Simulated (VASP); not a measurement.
# TaTeSe in VASP: further runs, part 2 of 2

VASP 6.6.1.

### Step 4. Single point, PBE+D3(BJ)

This run uses another cell than the first one.

Contents of INCAR:

```
ALGO = Normal ; DIPOL = 0.5 0.5 0.500
EDIFF = 1E-6 ; ENCUT = 400
GGA = PE ; GGA_COMPAT = F
IDIPOL = 3 ; ISIF = 2
ISMEAR = 0 ; IVDW = 12
LASPH = T ; LCHARG = F
LDIPOL = T ; LREAL = F
LWAVE = F ; NBANDS = 18
NELM = 120 ; NELMDL = -8
PREC = Accurate ; SIGMA = 0.1
```

Contents of KPOINTS:

```
k-points
0
Gamma
  15 15 1
```

Contents of POSCAR:

```
TaTeSe
1.0
    3.4550000000      0.0000000000      0.0000000000
   -1.7275000000      2.9921177701      0.0000000000
    0.0000000000      0.0000000000     32.0000000000
Ta Se Te
1 1 1
Direct
    0.0000000000      0.0000000000      0.5032452122
    0.3333333333      0.6666666667      0.5540592090
    0.6666666667      0.3333333333      0.4427779590
```

Potentials or basis: VASP PAW PBE potentials, release 64 (Ta_pv, Se, Te).

On the command line:

```sh
cat potpaw_PBE.64/Ta_pv/POTCAR potpaw_PBE.64/Se/POTCAR potpaw_PBE.64/Te/POTCAR > POTCAR
mpirun -np 1 vasp_std > vasp.out
```

OUTCAR:

```text
EDIFF = 1E-6
   ENCUT = 400
   GGA = PE
   ISIF = 2
   ISMEAR = 0
   IVDW = 12
   LASPH = T
   LREAL = F
   NELM = 120
   NELMDL = -8
   PREC = Accurate
 IVDW          = 12

 ion  position               nearest neighbor table
   1  0.000  0.000  0.503-   2 2.57   2 2.57   2 2.57   3 2.78   3 2.78   3 2.78
   2  0.333  0.667  0.554-   1 2.57   1 2.57   1 2.57
   3  0.667  0.333  0.443-   1 2.78   1 2.78   1 2.78

  LATTYP: Found a hexagonal cell.
 ALAT       =     3.4550000000
 C/A-ratio  =     9.2619392185

  Lattice vectors:

 A1 = (   3.4550000000,   0.0000000000,   0.0000000000)
 A2 = (  -1.7275000000,   2.9921177701,   0.0000000000)
 A3 = (   0.0000000000,   0.0000000000,  32.0000000000)

Analysis of symmetry for initial positions (statically):
=====================================================================
 Subroutine PRICEL returns:
 Original cell was already a primitive cell.

 Routine SETGRP: Setting up the symmetry group for a
 hexagonal supercell.

 Subroutine GETGRP returns: Found  6 space group operations
 (whereof  6 operations were pure point group operations)
 out of a pool of 24 trial point group operations.

The static configuration has the point symmetry C_3v.

Analysis of symmetry for dynamics (positions and initial velocities):
=====================================================================
 Subroutine PRICEL returns:
 Original cell was already a primitive cell.

 Routine SETGRP: Setting up the symmetry group for a
 hexagonal supercell.

 Subroutine GETGRP returns: Found  6 space group operations
 (whereof  6 operations were pure point group operations)
 out of a pool of 24 trial point group operations.

The dynamic configuration has the point symmetry C_3v.

 Subroutine INISYM returns: Found  6 space group operations
 (whereof  6 operations are pure point group operations),
 and found     1 'primitive' translations

----------------------------------------------------------------------------------------

                                     Primitive cell

  volume of cell :     330.8085

  direct lattice vectors                    reciprocal lattice vectors
     3.455000000  0.000000000  0.000000000     0.289435601  0.167105722  0.000000000
    -1.727500000  2.992117770  0.000000000     0.000000000  0.334211444  0.000000000
     0.000000000  0.000000000 32.000000000     0.000000000  0.000000000  0.031250000

  length of vectors
     3.455000000  3.455000000 32.000000000     0.334211444  0.334211444  0.031250000

  position of ions in fractional coordinates (direct lattice)
     0.000000000  0.000000000  0.503245212
     0.333333333  0.666666667  0.554059209
     0.666666667  0.333333333  0.442777959

  ion indices of the primitive-cell ions
   primitive index   ion index
                 1           1
                 2           2
                 3           3

----------------------------------------------------------------------------------------

 KPOINTS: k-points

Automatic generation of k-mesh.
 Grid dimensions read from file:
[... 23 lines left out ...]
  0.066667  0.000000  0.000000      6.000000
  0.133333  0.000000  0.000000      6.000000
  0.200000  0.000000  0.000000      6.000000
  0.266667  0.000000  0.000000      6.000000
  0.333333  0.000000  0.000000      6.000000
[... 16 lines left out ...]
  0.333333  0.200000  0.000000     12.000000
  0.400000  0.200000  0.000000      6.000000
 [... further k-points ...]
   k-points           NKPTS =     27   k-points in BZ     NKDIM =     27   number of bands    NBANDS=     18
   number of dos      NEDOS =    301   number of ions     NIONS =      3
   total plane-waves  NPLWV = 120960
   dimension x,y,z NGX =    24 NGY =   24 NGZ =  210
   dimension x,y,z NGXF=    48 NGYF=   48 NGZF=  420
   ions per type =               1   1   1
   NGX,Y,Z   is equivalent  to a cutoff of  11.55, 11.55, 10.91 a.u.
   NGXF,Y,Z  is equivalent  to a cutoff of  23.10, 23.10, 21.82 a.u.
 SYSTEM =  unknown system
   PREC   = accura    normal or accurate (medium, high low for compatibility)
   ISTART =      0    job   : 0-new  1-cont  2-samecut
   ICHARG =      2    charge: 1-file 2-atom 10-const
   ISPIN  =      1    spin polarized calculation?
   LNONCOLLINEAR =      F non collinear calculations
   LSORBIT =      F    spin-orbit coupling
   LASPH  =      T    aspherical Exc in radial PAW
   ENCUT  =  400.0 eV  29.40 Ry    5.42 a.u.   5.63  5.63 52.18*2*pi/ulx,y,z
   NELM   =    120;   NELMIN=  2; NELMDL= -8     # of ELM steps
   EDIFF  = 0.1E-05   stopping-criterion for ELM
   LREAL  =      F    real-space projection
   EDIFFG = 0.1E-04   stopping-criterion for IOM
   NSW    =      0    number of steps for IOM
   IBRION =     -1    ionic relax: 0-MD 1-quasi-New 2-CG
   NFREE  =      0    steps in history (QN), initial steepest desc. (CG)
   ISIF   =      2    stress and relaxation
   ISYM   =      2    0-nonsym 1-usesym 2-fastsym
   POTIM  = 0.5000    time-step for ionic-motion
   TEBEG  =    0.0;   TEEND  =   0.0 temperature during run
   PSTRESS=    0.0 pullay stress
   NELECT =      23.0000    total number of electrons
   NUPDOWN=      -1.0000    fix difference up-down
   EMIN   =  10.00;   EMAX   =-10.00  energy-range for DOS
   EFERMI =   0.00;   METHOD = LEGACY
   ISMEAR =     0;   SIGMA  =   0.10  broadening in eV -4-tet -1-fermi 0-gaus
   EFERMI_NEDOS =   21; number of points for ismear=-14 and -15
   IALGO  =     38    algorithm
   IMIX   =      4    mixing-type and parameters
     AMIX     =   0.40;   BMIX     =  1.00
     AMIX_MAG =   1.60;   BMIX_MAG =  1.00
  volume/ion in A,a.u.               =     110.27       744.14
  Fermi-wavevector in a.u.,A,eV,Ry     =   0.673171  1.272108  6.165600  0.453159
  Thomas-Fermi vector in A             =   1.749510
   LORBIT       =      0    0 simple, 1 ext, 2 COOP (PROOUT), +10 PAW based schemes
   GGA     = PE    functional components
   LHFCALC =     F    Hartree Fock is set to
   AEXX    =    0.0000 exact exchange contribution
   IVDW    =    12    specifies the selected vdW correction
   LEPSILON=     F    determine dielectric tensor
   LRPA    =     F    only Hartree local field effects (RPA)
 non-spin polarized calculation
 Gauss-broadening in eV      SIGMA  =   0.10
  energy-cutoff  :      400.00
  volume of cell :      330.81
 maximum number of plane-waves:      6059
 NGX is ok and might be reduce to    24
   NGX = 11   NGY = 11   NGZ =105

 number of electron      22.9999996 magnetization

 dipolmoment           0.000000      0.000000      0.032168 electrons x Angstroem

 Free energy of the ion-electron system (eV)
  ---------------------------------------------------
  ext. energy  EPLUGINS =         0.00000000
  ---------------------------------------------------
  free energy    TOTEN  =       -19.95611767 eV

  energy without entropy =      -19.94042812  energy(sigma->0) =      -19.94827290

 E-fermi :  -2.1673     XC(G=0):  -2.5813

 val. band max:       -2.1743228207   @ k =   0.3333   0.1333   0.0000
 cond. band min:      -2.1580833707   @ k =   0.1333   0.0667   0.0000
 fundamental gap:      0.0162394501
 Fermi energy:        -2.1673248417

 k-point     1 :       0.0000    0.0000    0.0000
  band No.  band energies     occupation
      1     -37.1273      2.00000
      2     -37.1268      2.00000
      3     -37.1268      2.00000
      4     -16.4774      2.00000
      5     -14.9922      2.00000
      6      -8.2467      2.00000
[... 481 lines left out ...]
      5     -12.9986      2.00000
      6      -8.1223      2.00000
[... 10 lines left out ...]
     17       3.2826      0.00000
     18       3.8916      0.00000

 [... further k-points ...]

------------------------ aborting loop because EDIFF is reached ----------------------------------------

 vacuum level on the upper side and lower side of the slab       (xc-potential included)         0.269        -0.283

 Edisp (eV)   -1.07311

 E8    (eV) :    -0.5299

  FORCE on cell =-STRESS in cart. coord.  units (eV):
  Direction    XX          YY          ZZ          XY          YZ          ZX
  --------------------------------------------------------------------------------------
  -------------------------------------------------------------------------------------
  Total       1.80880     1.80880     0.90060    -0.00000    -0.00000    -0.00000
  in kB       8.76039     8.76039     4.36178    -0.00000    -0.00000    -0.00000
  external pressure =        7.29 kB  Pullay stress =        0.00 kB

 VOLUME and BASIS-vectors are now :
 -----------------------------------------------------------------------------
  energy-cutoff  :      400.00
  volume of cell :      330.81
      direct lattice vectors                 reciprocal lattice vectors
     3.455000000  0.000000000  0.000000000     0.289435601  0.167105722  0.000000000
    -1.727500000  2.992117770  0.000000000     0.000000000  0.334211444  0.000000000
     0.000000000  0.000000000 32.000000000     0.000000000  0.000000000  0.031250000

 POSITION                                       TOTAL-FORCE (eV/Angst)
 -----------------------------------------------------------------------------------
      0.00000      0.00000     16.10385         0.000000      0.000000     -0.197966
     -0.00000      1.99475     17.72989         0.000000     -0.000000      0.366799
      1.72750      0.99737     14.16889        -0.000000      0.000000     -0.168834
 -----------------------------------------------------------------------------------
    total drift:                                0.000000     -0.000000     -0.000851

  FREE ENERGIE OF THE ION-ELECTRON SYSTEM (eV)
  ---------------------------------------------------
  free  energy   TOTEN  =       -21.0292290371 eV

  energy  without entropy=      -21.0135394877  energy(sigma->0) =      -21.02138426

 vacuum level on the upper side and lower side of the slab         2.541         1.977
```

OSZICAR:

```text
N       E                     dE             d eps       ncg     rms          rms(c)
DAV:   1     0.111207530663E+03    0.11121E+03   -0.86274E+03  1252   0.722E+02
DAV:   2    -0.941822602790E+01   -0.12063E+03   -0.11782E+03  1290   0.161E+02
DAV:   3    -0.206227187642E+02   -0.11204E+02   -0.11073E+02  1428   0.484E+01
DAV:   4    -0.208258261223E+02   -0.20311E+00   -0.20215E+00  1538   0.739E+00
[... 17 lines left out ...]
DAV:  22    -0.199561029709E+02   -0.18154E-04   -0.62383E-07  1042   0.345E-03    0.133E-03
DAV:  23    -0.199561130498E+02   -0.10079E-04   -0.31568E-07   996   0.173E-03    0.748E-04
DAV:  24    -0.199561151044E+02   -0.20546E-05   -0.40802E-08   956   0.627E-04    0.754E-04
DAV:  25    -0.199561167964E+02   -0.16920E-05   -0.36682E-08   902   0.675E-04    0.869E-05
DAV:  26    -0.199561176709E+02   -0.87446E-06   -0.20818E-08   900   0.391E-04
   1 F= -.21029229E+02 E0= -.21021384E+02  d E =-.156895E-01
```

Wall time 4.1 min (1 thread of Intel Xeon 8481C, shared host); peak memory 0.43 GiB.

What came out:

* Free energy: -21.0292 eV
* Largest force: 0.367 eV/Å
* Band gap on the k mesh: zero (an odd number of electrons rules out a gap without spin polarisation)
* Dispersion energy per atom: -0.358 eV

Forces on the atoms (eV/Å):
```
Ta   0.000  0.000 -0.198
Se   0.000  0.000  0.367
Te   0.000  0.000 -0.169
```

Levels at points of the mesh, in eV from the Fermi level:
```csv
k point,band 7,band 8,band 9,band 10,band 11,band 12,band 13,band 14,band 15,band 16
"(0.00, 0.00, 0.00)",-2.83,-2.56,-2.56,-0.14,0.36,0.36,1.05,1.05,3.45,4.20
```

Caveat: spin-orbit coupling is left out, which moves the levels of the heavy elements; an odd number of electrons without spin polarisation forces a metal; a magnetic or distorted state may lie lower.

### Step 5. The runs side by side

```csv
cell,gap on the mesh (eV),largest force (eV/Å)
"a = 3.549, b = 3.549, c = 32.000 Å, angles 90.0, 90.0, 120.0°, 3 atoms, atomic positions A",none,1.02
"a = 3.644, b = 3.644, c = 32.000 Å, angles 90.0, 90.0, 120.0°, 3 atoms, atomic positions A",none,1.42
"a = 3.455, b = 3.455, c = 32.000 Å, angles 90.0, 90.0, 120.0°, 3 atoms, atomic positions B",none,0.37
```

Alike in all rows: task single point; level PBE+D3(BJ); potentials or basis VASP PAW PBE potentials, release 64 (Ta_pv, Se, Te); no spin polarisation; k mesh 15 × 15 × 1; cutoff (eV) 400; smearing gaussian 0.1 eV.

Caveats: spin-orbit coupling is left out, which moves the levels of the heavy elements; an odd number of electrons without spin polarisation forces a metal; a magnetic or distorted state may lie lower.

Total energies depend on the potentials used, so only differences within one code and one set of settings carry meaning.

The gap in the log of VASP goes by the Fermi energy; the results here count the filled bands.